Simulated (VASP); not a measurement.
# Au (Im-3m) in VASP: single point with RPBE

Aim: the single point of Au with RPBE.

Everything below comes from runs of VASP 6.6.1. Logs are shortened: lines on timing, memory, paths and dates and some standing lists are left out, and cuts for length are marked.

### 1 The cell of the first run

It takes space group Im-3m (No. 229, cubic). Conventional cell: a = 3.336 Å, b = 3.336 Å, c = 3.336 Å, α = 90.00°, β = 90.00°, γ = 90.00°. Au (site symmetry m-3m) has 14 Au at 2.89 to 3.34 Å within 3.8 Å.

This isn't the form of Au at room conditions, which is fcc.

### 2 Single point, RPBE

INCAR

```
SYSTEM = Au
PREC = Accurate ; ENCUT = 500
EDIFF = 1E-6 ; ISMEAR = -1
SIGMA = 0.1 ; LREAL = .FALSE.
LASPH = .TRUE. ; NELM = 120
ALGO = Normal ; ISIF = 2
LWAVE = .FALSE. ; LCHARG = .TRUE.
GGA = RP ; LELF = .TRUE.
LVHAR = .TRUE. ; NBANDS = 12
GGA_COMPAT = .FALSE.
```

KPOINTS

```
Automatic mesh
0
G
  14 14 14
  0 0 0
```

POSCAR

```
Au
1.0
   -1.6678293393      1.6678293393      1.6678293393
    1.6678293393     -1.6678293393      1.6678293393
    1.6678293393      1.6678293393     -1.6678293393
Au
1
Direct
    0.0000000000      0.0000000000      0.0000000000
```

Potentials or basis: VASP PAW PBE potentials, release 64 (Au).

Run with:

```console
cat potpaw_PBE.64/Au/POTCAR > POTCAR
mpirun -np 1 vasp_std > vasp.out
```

OUTCAR:

```text
SYSTEM = Au
   PREC = Accurate
   ENCUT = 500
   EDIFF = 1E-6
   ISMEAR = -1
   LREAL = .FALSE.
   LASPH = .TRUE.
   NELM = 120
   ISIF = 2
   GGA = RP

 ion  position               nearest neighbor table
   1  0.000  0.000  0.000-

  LATTYP: Found a body centered cubic cell.
 ALAT       =     3.3356586786

  Lattice vectors:

 A1 = (  -1.6678293393,   1.6678293393,   1.6678293393)
 A2 = (   1.6678293393,  -1.6678293393,   1.6678293393)
 A3 = (   1.6678293393,   1.6678293393,  -1.6678293393)

Analysis of symmetry for initial positions (statically):
=====================================================================
 Subroutine PRICEL returns:
 Original cell was already a primitive cell.

 Routine SETGRP: Setting up the symmetry group for a
 body centered cubic supercell.

 Subroutine GETGRP returns: Found 48 space group operations
 (whereof 48 operations were pure point group operations)
 out of a pool of 48 trial point group operations.

The static configuration has the point symmetry O_h .

Analysis of symmetry for dynamics (positions and initial velocities):
=====================================================================
 Subroutine PRICEL returns:
 Original cell was already a primitive cell.

 Routine SETGRP: Setting up the symmetry group for a
 body centered cubic supercell.

 Subroutine GETGRP returns: Found 48 space group operations
 (whereof 48 operations were pure point group operations)
 out of a pool of 48 trial point group operations.

The dynamic configuration has the point symmetry O_h .

 Subroutine INISYM returns: Found 48 space group operations
 (whereof 48 operations are pure point group operations),
 and found     1 'primitive' translations

----------------------------------------------------------------------------------------

                                     Primitive cell

  volume of cell :      18.5573

  direct lattice vectors                    reciprocal lattice vectors
    -1.667829339  1.667829339  1.667829339     0.000000000  0.299790865  0.299790865
     1.667829339 -1.667829339  1.667829339     0.299790865  0.000000000  0.299790865
     1.667829339  1.667829339 -1.667829339     0.299790865  0.299790865  0.000000000

  length of vectors
     2.888765154  2.888765154  2.888765154     0.423968307  0.423968307  0.423968307

  position of ions in fractional coordinates (direct lattice)
     0.000000000  0.000000000  0.000000000

  ion indices of the primitive-cell ions
   primitive index   ion index
                 1           1

----------------------------------------------------------------------------------------

 KPOINTS: Automatic mesh

Automatic generation of k-mesh.
 Grid dimensions read from file:
 generate k-points for:   14   14   14

 Generating k-lattice:

  Cartesian coordinates                     Fractional coordinates (reciprocal lattice)
     0.000000000  0.021413633  0.021413633     0.071428571  0.000000000  0.000000000
     0.021413633  0.000000000  0.021413633     0.000000000  0.071428571  0.000000000
     0.021413633  0.021413633  0.000000000     0.000000000  0.000000000  0.071428571

  Length of vectors
     0.030283450  0.030283450  0.030283450

  Shift w.r.t. Gamma in fractional coordinates (k-lattice)
     0.000000000  0.000000000  0.000000000

 Subroutine IBZKPT returns following result:
 ===========================================

 Found    104 irreducible k-points:

 Following reciprocal coordinates:
            Coordinates               Weight
  0.000000  0.000000  0.000000      1.000000
  0.071429  0.000000  0.000000     12.000000
  0.142857  0.000000  0.000000     12.000000
  0.214286  0.000000  0.000000     12.000000
  0.285714  0.000000  0.000000     12.000000
  0.357143  0.000000  0.000000     12.000000
[... 16 lines left out ...]
  0.285714  0.285714  0.000000     24.000000
  0.357143  0.285714  0.000000     24.000000
 [... further k-points ...]
   k-points           NKPTS =    104   k-points in BZ     NKDIM =    104   number of bands    NBANDS=     12
   number of dos      NEDOS =    301   number of ions     NIONS =      1
   total plane-waves  NPLWV =  13824
   dimension x,y,z NGX =    24 NGY =   24 NGZ =   24
   dimension x,y,z NGXF=    48 NGYF=   48 NGZF=   48
   ions per type =               1
   NGX,Y,Z   is equivalent  to a cutoff of  13.81, 13.81, 13.81 a.u.
   NGXF,Y,Z  is equivalent  to a cutoff of  27.62, 27.62, 27.62 a.u.
 SYSTEM =  Au
   PREC   = accura    normal or accurate (medium, high low for compatibility)
   ISTART =      0    job   : 0-new  1-cont  2-samecut
   ICHARG =      2    charge: 1-file 2-atom 10-const
   ISPIN  =      1    spin polarized calculation?
   LNONCOLLINEAR =      F non collinear calculations
   LSORBIT =      F    spin-orbit coupling
   LASPH  =      T    aspherical Exc in radial PAW
   ENCUT  =  500.0 eV  36.75 Ry    6.06 a.u.   5.27  5.27  5.27*2*pi/ulx,y,z
   NELM   =    120;   NELMIN=  2; NELMDL= -5     # of ELM steps
   EDIFF  = 0.1E-05   stopping-criterion for ELM
   LREAL  =      F    real-space projection
   EDIFFG = 0.1E-04   stopping-criterion for IOM
   NSW    =      0    number of steps for IOM
   IBRION =     -1    ionic relax: 0-MD 1-quasi-New 2-CG
   NFREE  =      0    steps in history (QN), initial steepest desc. (CG)
   ISIF   =      2    stress and relaxation
   ISYM   =      2    0-nonsym 1-usesym 2-fastsym
   POTIM  = 0.5000    time-step for ionic-motion
   TEBEG  =    0.0;   TEEND  =   0.0 temperature during run
   PSTRESS=    0.0 pullay stress
   NELECT =      11.0000    total number of electrons
   NUPDOWN=      -1.0000    fix difference up-down
   EMIN   =  10.00;   EMAX   =-10.00  energy-range for DOS
   EFERMI =   0.00;   METHOD = LEGACY
   ISMEAR =    -1;   SIGMA  =   0.10  broadening in eV -4-tet -1-fermi 0-gaus
   EFERMI_NEDOS =   21; number of points for ismear=-14 and -15
   IALGO  =     38    algorithm
   IMIX   =      4    mixing-type and parameters
     AMIX     =   0.40;   BMIX     =  1.00
     AMIX_MAG =   1.60;   BMIX_MAG =  1.00
  volume/ion in A,a.u.               =      18.56       125.23
  Fermi-wavevector in a.u.,A,eV,Ry     =   1.375205  2.598761 25.731187  1.891189
  Thomas-Fermi vector in A             =   2.500562
   LORBIT       =      0    0 simple, 1 ext, 2 COOP (PROOUT), +10 PAW based schemes
   GGA     = RP    functional components
   LHFCALC =     F    Hartree Fock is set to
   AEXX    =    0.0000 exact exchange contribution
   IVDW    =     0    specifies the selected vdW correction
   LEPSILON=     F    determine dielectric tensor
   LRPA    =     F    only Hartree local field effects (RPA)
 non-spin polarized calculation
  energy-cutoff  :      500.00
  volume of cell :       18.56
 maximum number of plane-waves:       484
 NGX is ok and might be reduce to    24

 number of electron      10.9999999 magnetization

 Free energy of the ion-electron system (eV)
  ---------------------------------------------------
  ext. energy  EPLUGINS =         0.00000000
  ---------------------------------------------------
  free energy    TOTEN  =        -2.61787837 eV

  energy without entropy =       -2.60510028  energy(sigma->0) =       -2.61148933

 E-fermi :   8.3088     XC(G=0): -12.1179

 val. band max:        8.2774752752   @ k =  -0.4286   0.4286   0.1429
 cond. band min:       8.3310948362   @ k =   0.3571   0.0714   0.0714
 fundamental gap:      0.0536195610
 Fermi energy:         8.3088294980

 k-point     1 :       0.0000    0.0000    0.0000
  band No.  band energies     occupation
      1      -0.7127      2.00000
      2       3.7952      2.00000
      3       3.7952      2.00000
      4       3.7952      2.00000
      5       5.4701      2.00000
      6       5.4701      2.00000
      7      24.7110      0.00000
      8      24.7110      0.00000
      9      24.7110      0.00000
     10      31.1089      0.00000
     11      31.1089      0.00000
     12      31.1089      0.00000

 k-point     2 :       0.0714    0.0000    0.0000
  band No.  band energies     occupation
      1      -0.5384      2.00000
      2       3.7440      2.00000
      3       3.8010      2.00000
      4       3.9118      2.00000
      5       5.4102      2.00000
      6       5.4736      2.00000
      7      24.6142      0.00000
      8      24.7342      0.00000
      9      24.9191      0.00000
     10      29.4513      0.00000
     11      29.6152      0.00000
     12      30.4576      0.00000

 k-point     3 :       0.1429    0.0000    0.0000
  band No.  band energies     occupation
      1      -0.0380      2.00000
      2       3.6033      2.00000
      3       3.8138      2.00000
      4       4.2506      2.00000
      5       5.2824      2.00000
      6       5.4859      2.00000
      7      23.6914      0.00000
      8      24.5011      0.00000
      9      25.5123      0.00000
     10      27.6894      0.00000
     11      28.5188      0.00000
     12      28.8531      0.00000
[... 286 lines left out ...]
 k-point    23 :       0.2857    0.2857    0.0000
  band No.  band energies     occupation
      1       2.5549      2.00000
      2       3.3857      2.00000
      3       4.0158      2.00000
      4       5.4121      2.00000
      5       5.7510      2.00000
      6      10.1798      0.00000
      7      13.1921      0.00000
      8      15.5624      0.00000
      9      22.0465      0.00000
     10      27.9971      0.00000
     11      29.6225      0.00000
     12      34.5183      0.00000

 k-point    24 :       0.3571    0.2857    0.0000
  band No.  band energies     occupation
      1       2.5827      2.00000
      2       3.4741      2.00000
      3       3.9635      2.00000
      4       5.5097      2.00000
      5       5.7365      2.00000
      6      11.2771      0.00000
      7      12.4764      0.00000
      8      14.6645      0.00000
      9      22.0443      0.00000
     10      28.3946      0.00000
     11      29.0585      0.00000
     12      34.5387      0.00000

 [... further k-points ...]

------------------------ aborting loop because EDIFF is reached ----------------------------------------

  FORCE on cell =-STRESS in cart. coord.  units (eV):
  Direction    XX          YY          ZZ          XY          YZ          ZX
  --------------------------------------------------------------------------------------
  -------------------------------------------------------------------------------------
  Total       -0.0209412     -0.0209412     -0.0209412     -0.0000000      0.0000000     -0.0000000
  in kB       -1.8079932     -1.8079932     -1.8079932     -0.0000000      0.0000000     -0.0000000
  external PRESSURE =      -1.8079932 kB  Pullay stress =       0.0000000 kB

 VOLUME and BASIS-vectors are now :
 -----------------------------------------------------------------------------
  energy-cutoff  :      500.00
  volume of cell :       18.56
      direct lattice vectors                 reciprocal lattice vectors
    -1.667829339  1.667829339  1.667829339     0.000000000  0.299790865  0.299790865
     1.667829339 -1.667829339  1.667829339     0.299790865  0.000000000  0.299790865
     1.667829339  1.667829339 -1.667829339     0.299790865  0.299790865  0.000000000

 POSITION                                       TOTAL-FORCE (eV/Angst)
 -----------------------------------------------------------------------------------
      0.00000      0.00000      0.00000        -0.000000     -0.000000      0.000000
 -----------------------------------------------------------------------------------
    total drift:                               -0.000000      0.000000     -0.000000

  FREE ENERGIE OF THE ION-ELECTRON SYSTEM (eV)
  ---------------------------------------------------
  free  energy   TOTEN  =        -2.6178783686 eV

  energy  without entropy=       -2.6051002823  energy(sigma->0) =       -2.61148933
```

It took 16 s on 1 thread of Intel Xeon 8481C, shared host; peak memory 0.15 GiB.

Results:

- Free energy: -2.6179 eV
- Pressure: -0.2 GPa
- Band gap on the k mesh: zero (an odd number of electrons rules out a gap without spin polarisation)

Caveat: the PAW data sets were made with another functional, which shifts forces and pressure a little; spin-orbit coupling is left out, which moves the levels of the heavy elements.

The gap in the log of VASP goes by the Fermi energy; the results here count the filled bands.